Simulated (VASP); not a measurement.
Write the native input for VASP 6.6.1 that does the following.

```yaml
Task: single point
Functional: r2SCAN
Potentials_or_basis: VASP PAW PBE potentials, release 64 (N)
Cutoff: 520 eV
k_mesh: 6 × 6 × 4
Occupations: gaussian, width 0.05 eV
Spin: collinear spin, ferromagnetic start
Starting_moments: "[3.2, 3.2] μB"
Dipole_correction: no
Further_INCAR_settings: ALGO = Normal; EDIFF = 1e-07; NBANDS = 16
```

The system is N.

```
N
1.0
     3.33868    0.00000    0.00000
    -1.66934    2.89138    0.00000
     0.00000    0.00000    5.65440
N
2
Direct
  0.33333 0.66667 0.25000
  0.66667 0.33333 0.75000
```

This cell differs from its parent crystal: strain -0.080 along x and y, -0.040 along z.

These files were run (other wordings do the same):

POSCAR

```
N
1.0
    3.3386815177      0.0000000000      0.0000000000
   -1.6693407588      2.8913830094      0.0000000000
    0.0000000000      0.0000000000      5.6544000000
N
2
Direct
    0.3333333333      0.6666666667      0.2500000000
    0.6666666667      0.3333333333      0.7500000000
```

INCAR.step1

```
SYSTEM = N
PREC = Accurate
ENCUT = 520
ISMEAR = 0
SIGMA = 0.05
LREAL = .FALSE.
LASPH = .TRUE.
NELM = 150
ISPIN = 2
MAGMOM = 3.2 3.2
NBANDS = 16
GGA = PE
ALGO = Normal
EDIFF = 1E-4
LWAVE = .TRUE.
LCHARG = .FALSE.
```

INCAR.step2

```
SYSTEM = N
PREC = Accurate
ENCUT = 520
EDIFF = 1E-7
ISMEAR = 0
SIGMA = 0.05
LREAL = .FALSE.
LASPH = .TRUE.
NELM = 150
ALGO = Normal
ISIF = 2
LWAVE = .FALSE.
LCHARG = .FALSE.
ISPIN = 2
MAGMOM = 3.2 3.2
LORBIT = 11
METAGGA = R2SCAN
LMIXTAU = .TRUE.
NBANDS = 16
ISTART = 1
```

KPOINTS

```
regular mesh
0
G
  6 6 4
  0 0 0
```

Potentials or basis: VASP PAW PBE potentials, release 64 (N).

The run is started by

```sh
$ cat potpaw_PBE.64/N/POTCAR > POTCAR
$ cp INCAR.step1 INCAR
$ mpirun -np 1 vasp_std > vasp.out
$ cp INCAR.step2 INCAR
$ mpirun -np 1 vasp_std > vasp.out
```

Results of the run:

| Quantity | Value |
| --- | --- |
| Pressure | 1.0 GPa |
| Band gap on the k mesh | 3.19 eV |
| Net moment | 6.00 μB per cell |
| Site moments | N +2.00 μB |
| Valence electrons inside the program's atomic spheres | N 3.30 |

Caveat: the cell differs from its parent crystal (strain -0.080 along x and y, -0.040 along z); the nearest neighbours stand farther apart than a usual bond; the PAW data sets were made with another functional, which shifts forces and pressure a little.

Wall time 100 s on 1 thread of Intel(R) Xeon(R) Platinum 8488C (Sapphire Rapids), with other jobs on the host, peak memory 0.21 GiB.
